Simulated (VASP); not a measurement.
Set up this calculation in VASP 6.6.1, as the native input.

```
Task                   : single point
Functional             : PBEsol
Potentials or basis    : VASP PAW PBE potentials, release 64 (Ag)
Cutoff                 : 500 eV
k mesh                 : 17 × 17 × 17
Occupations            : fermi-dirac, width 0.08 eV
Spin                   : no spin polarisation
Dipole correction      : no
Further INCAR settings : ALGO = Normal; EDIFF = 1e-06; NBANDS = 12
```

The structure of Ag lies in POSCAR:

```
Ag
1.0
    2.2059172341      0.0000000000      0.0000000000
    0.0000000000      2.2059172341      0.0000000000
    0.0000000000      0.0000000000      2.2059172341
Ag
1
Direct
    0.0000000000      0.0000000000      0.0000000000
```

This isn't the form of Ag at room conditions, which is fcc.

One way to write it, as run:

INCAR

```
PREC = Accurate
ENCUT = 500
EDIFF = 1E-6
ISMEAR = -1
SIGMA = 0.08
LREAL = False
LASPH = True
NELM = 120
ALGO = Normal
ISIF = 2
LWAVE = False
LCHARG = False
GGA = PS
NBANDS = 12
GGA_COMPAT = False
```

KPOINTS

```
Automatic mesh
0
Gamma
  17 17 17
```

Potentials or basis: VASP PAW PBE potentials, release 64 (Ag).

Command:

```bash
$ cat potpaw_PBE.64/Ag/POTCAR > POTCAR
$ mpirun -np 1 vasp_std > vasp.out
```

Results of the run:

```json
{
 "Pressure": "256.7 GPa",
 "Band gap on the k mesh": "zero (an odd number of electrons rules out a gap without spin polarisation)"
}
```

Caveat: the cell stands under pressure; the PAW data sets were made with another functional, which shifts forces and pressure a little.

Wall time 9.7 s on 1 thread of Intel Xeon 8481C (shared host), peak memory 0.13 GiB.
